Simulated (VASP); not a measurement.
The system is W3N4.

```xyz
7
Lattice="4.1220 0.0000 0.0000 0.0000 4.1220 0.0000 0.0000 0.0000 4.1220" Properties=species:S:1:pos:R:3 pbc="T T T"
W     2.0610    2.0610    0.0000
W     0.0000    2.0610    2.0610
W     2.0610    0.0000    2.0610
N     2.0610    2.0610    2.0610
N     2.0610    0.0000    0.0000
N     0.0000    2.0610    0.0000
N     0.0000    0.0000    2.0610
```

Base run:

```yaml
Program: VASP 6.6.1
Functional: PBEsol
Potentials_or_basis: VASP PAW PBE potentials, release 64 (W_sv, N)
Cutoff: 600 eV
k_mesh: 6 × 6 × 6
Occupations: gaussian, width 0.05 eV
Spin: collinear spin
Starting_moments: "[0.91, 0.91, 0.91, 0.2, 0.15, 0.15, 0.15] μB"
Fixed_moment: 5.4 μB
Hubbard_terms: W d U = 4.0 eV
```

Its results: pressure 46.4 GPa; net moment 5.40 μB per cell; site moments W +1.31; N +0.13, +0.17 (each value once) μB.

The run is repeated on the same cell with these changes: fixed moment from 5.4 μB to none; moments at the start from [0.91, 0.91, 0.91, 0.2, 0.15, 0.15, 0.15 to [0.22, 0.22, 0.22, 0.06, -0.03, -0.03, -. What comes out?

Pressure 28.0 GPa; net moment 1.08 μB per cell; site moments W +0.31; N +0.05, -0.01 (each value once) μB.

Caveats: the cell stands under pressure; the PAW data sets were made with another functional, which shifts forces and pressure a little; the moment is held away from its start (at least some runs); the total moment is fixed, so each spin has its own Fermi level and the state may be an excited one (at least some runs); a moment this small can come from the mesh or the smearing (at least some runs).

Of two timed runs behind this (PBEsol+U single point; inputs of 7 atoms), the shorter needed 1.9 min of wall time and the longer 2 min, on one MPI rank of virtual AMD Turin. Launch command: `mpirun -np 1 vasp_std > vasp.out`. The hosts were shared with other jobs.
